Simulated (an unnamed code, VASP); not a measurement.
## Two plane-wave programs on Cr

Contents of INCAR:

```
  PREC = Accurate
  ENCUT = 500
  EDIFF = 1E-6
  ISMEAR = -1
  SIGMA = 0.1
  LREAL = False
  LASPH = True
  NELM = 120
  ALGO = Normal
  ISIF = 2
  LWAVE = False
  LCHARG = True
  LELF = True
  LVHAR = True
  NBANDS = 12
  GGA_COMPAT = False
```

File KPOINTS:

```
Automatic mesh
0
Gamma
  8 8 8
```

Contents of POSCAR:

```
Cr
1.0
   -1.3942485114      1.3942485114      1.3942485114
    1.3942485114     -1.3942485114      1.3942485114
    1.3942485114      1.3942485114     -1.3942485114
Cr
1
Direct
    0.0000000000      0.0000000000      0.0000000000
```

Input for the unnamed code:

```yaml
crystal:
  lattice:
    - [-1.3942485114, 1.3942485114, 1.3942485114]
    - [1.3942485114, -1.3942485114, 1.3942485114]
    - [1.3942485114, 1.3942485114, -1.3942485114]
  atoms:
    - { symbol: Cr, position: [0.0, 0.0, 0.0] }
hamiltonian:
  xc: lda
  pseudopotentials:
    kind: paw
    paw:
      Cr: "pseudopotentials/Cr.paw"
basis:
  ecutwfc: 420
  fft_grid_basis: typed
kpoints:
  mp_grid: { grid: [8, 8, 8], shift: [0, 0, 0] }
magnetization:
  spin_polarized: false
scf:
  occupations: { method: fermi_dirac, width: 0.1 }
  lower_state_search: "off"
output:
  stress: true
```

Alike in both runs: task single point; functional LDA; k mesh 8 × 8 × 8; occupations fermi-dirac, width 0.1 eV; no spin polarisation.

|  | VASP | unnamed code |
| --- | --- | --- |
| version | VASP 6.6.1 | unnamed code |
| potentials or method | VASP PAW LDA potentials, release 64 (Cr_pv), cutoff 500 eV | plane waves (420 eV) with PAW, scalar-relativistic |
| valence electrons in the cell | 12 | 14 |

|  | VASP | unnamed code | unnamed code less VASP |
| --- | --- | --- | --- |
| pressure (GPa) | 0.8 | 0.8 | +0.02 |

LDA's correlation is that of Perdew and Zunger in VASP and of Perdew and Wang (1992) in the unnamed code. VASP's potentials hold 12 valence electrons a cell and the unnamed code's 14, so a difference there can come from the potentials and not from the codes.

The k mesh is coarse, so the values compare programs but aren't converged.

Run times:

|  | unnamed code | VASP |
| --- | --- | --- |
| wall time | 0.35 s | not given |
| run on | 2 threads | 1 core |
| processor | Arm Neoverse V1 | Intel Xeon 8259CL |
| launch command | `dft run input.yaml --threads 2 --pin off --max-ram 5120MiB --backend cpu --events-out ev --progress --plain --runs-dir out` | `mpirun -np 1 vasp_std > vasp.out` |

Each run was timed once on a host shared with other jobs, which can slow it. A time includes anything else that the run computed. The unnamed code was a development build.
